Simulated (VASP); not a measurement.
Runs of VASP 6.6.1 on PbS2. The structure is trigonal, space group R-3m (No. 166). Conventional cell: a = 3.820 Å, b = 3.820 Å, c = 17.692 Å, α = 90.00°, β = 90.00°, γ = 120.00°. Within 3.5 Å of Pb (site symmetry -3m) lie 6 S at 2.68 Å. Within 3.9 Å of S (site symmetry 3m) lie 3 Pb at 2.68 Å and 12 S at 3.60 to 3.82 Å. 

```tsv
spin	k mesh	smearing	gap on the mesh (eV)	pressure (GPa)	largest force (eV/Å)
off	2 × 2 × 2	fermi-dirac 0.02 eV	(a)	7.4	0.36
collinear, zero start	6 × 6 × 6	fermi-dirac 0.02 eV	0.10	2.7	0.18
off	6 × 6 × 6	fermi-dirac 0.05 eV	0.10	2.8	0.20
off	6 × 6 × 6	methfessel-paxton 0.2 eV	0.10	2.7	0.19
```

Alike in all rows: task single point; level PBE; potentials or basis VASP PAW PBE potentials, release 64 (Pb_d, S); cell as given; cutoff (eV) 500.

Problem. Estimate the missing entries.

Solution. (a) 0.29.

Caveats: some runs use coarse meshes; spin-orbit coupling is left out, which moves the levels of the heavy elements.

A k mesh can miss the band edges, and the runs leave out spin-orbit coupling on Pb.

Time and hardware: 4 timed runs behind this (PBE single point; inputs of 3 atoms) took 29 s to 6.7 min of wall time each, on one MPI rank of Intel Xeon (Emerald Rapids) or Intel Xeon 8481C. Launch command: `mpirun -np 1 vasp_std > vasp.out`. The hosts were shared with other jobs, which can slow a run.
